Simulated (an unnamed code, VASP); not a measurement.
**One calculation of AgPt3, two programs**

```
Ag Pt
1.0
     3.97649    0.00000    0.00000
     0.00000    3.97649    0.00000
     0.00000    0.00000    3.97649
Ag Pt
1 3
Direct
  0.00000 0.00000 0.00000
  0.00000 0.50000 0.50000
  0.50000 0.00000 0.50000
  0.50000 0.50000 0.00000
```

Change from the starting cell: volume scaled by 1.06, PAW files.

Alike in both runs: task electric field gradients; functional LDA; k mesh 9 × 9 × 9; occupations fermi-dirac, width 0.08 eV; no spin polarisation.

```csv
,VASP,unnamed code
version,VASP 6.6.1,unnamed code
potentials or method,"VASP PAW LDA potentials, release 64 (Ag_sv_GW, Pt_sv_GW)","PAW with the unnamed code's default frozen-core files, scalar-relativistic"
plane-wave cutoff (eV),470,420
valence electrons in the cell,73,73
```

The unnamed code gave:

| Quantity | Value |
| --- | --- |
| size of Vzz on the site where it differs most (V/Å²) | 14.6 |

Estimate VASP's values.

size of Vzz on the site where it differs most (V/Å²): 15.6.

LDA's correlation is that of Perdew and Zunger in VASP and of Perdew and Wang (1992) in the unnamed code.

Neither program's run includes spin-orbit coupling.

Time and hardware:

|  | VASP | unnamed code |
| --- | --- | --- |
| wall time | not given | 5.4 s |
| run on | 1 core | 1 thread |
| processor | Intel Xeon Platinum 8488C (Sapphire Rapids) | Arm Neoverse V2 |
| launch command | `mpirun -np 1 vasp_std > vasp.out` | `dft run input.yaml --threads 1 --pin off --max-ram 4096MiB --backend cpu --events-out ev --progress --plain --runs-dir out` |

Each time is that of a single run on a shared host, so it is rough. A time includes anything else that the run computed. The unnamed code was a development build.
